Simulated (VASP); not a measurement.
Write the native input for VASP 6.6.1 that does the following.

* Task: single point
* Functional: PBEsol
* Potentials or basis: VASP PAW PBE potentials, release 64 (Ta_pv, C)
* Cutoff: 520 eV
* k mesh: 1 × 1 × 1
* Occupations: gaussian, width 0.1 eV
* Spin: no spin polarisation
* Dipole correction: no
* Further INCAR settings: ALGO = Normal; EDIFF = 1e-06; NBANDS = 20

The structure of Ta2C lies in POSCAR:

```
Ta2C
1.0
    3.1269953695      0.0278657459      0.0245225195
   -1.5393652409      2.6471422471     -0.0113915460
    0.0390541105      0.0015993642      4.9840500141
Ta C
2 1
Direct
    0.3181010407      0.6533369423      0.2528364193
    0.6458859567      0.2960974728      0.7394656542
    0.0036776188     -0.0083256325     -0.0027342063
```

These files were run (other wordings do the same):

INCAR

```
SYSTEM = Ta2C
PREC     = Accurate       ! precision mode
ENCUT    = 520            ! plane-wave cutoff, eV
EDIFF    = 1E-6           ! SCF threshold, eV
ISMEAR   = 0              ! smearing method
SIGMA    = 0.1            ! smearing width, eV
LREAL    = .FALSE.        ! projectors in reciprocal space
LASPH    = .TRUE.         ! aspherical terms in the spheres
NELM     = 60             ! most SCF steps
ALGO     = Normal         ! electronic algorithm
ISIF     = 2              ! what is computed and relaxed
LWAVE    = .FALSE.        ! write WAVECAR
LCHARG   = .TRUE.         ! write CHGCAR
GGA      = PS             ! functional
LELF     = .TRUE.         ! ELF
LVHAR    = .TRUE.       
NBANDS   = 20             ! bands
```

KPOINTS

```
Automatic mesh
0
G
  1 1 1
  0 0 0
```

Potentials or basis: VASP PAW PBE potentials, release 64 (Ta_pv, C).

Launch:

```sh
$ cat potpaw_PBE.64/Ta_pv/POTCAR potpaw_PBE.64/C/POTCAR > POTCAR
$ mpirun -np 1 vasp_gam > vasp.out
```

Results of the run:

```
Pressure               : 42.3 GPa
Largest force          : 10.070 eV/Å
Band gap on the k mesh : 0.18 eV
```

Caveat: the k points lie up to 2.36 Å⁻¹ apart; the PAW data sets were made with another functional, which shifts forces and pressure a little; spin-orbit coupling is left out, which moves the levels of the heavy elements.

Run time: 4.9 s on 1 thread of Intel Xeon 6455B (shared host), peak memory 0.15 GiB.
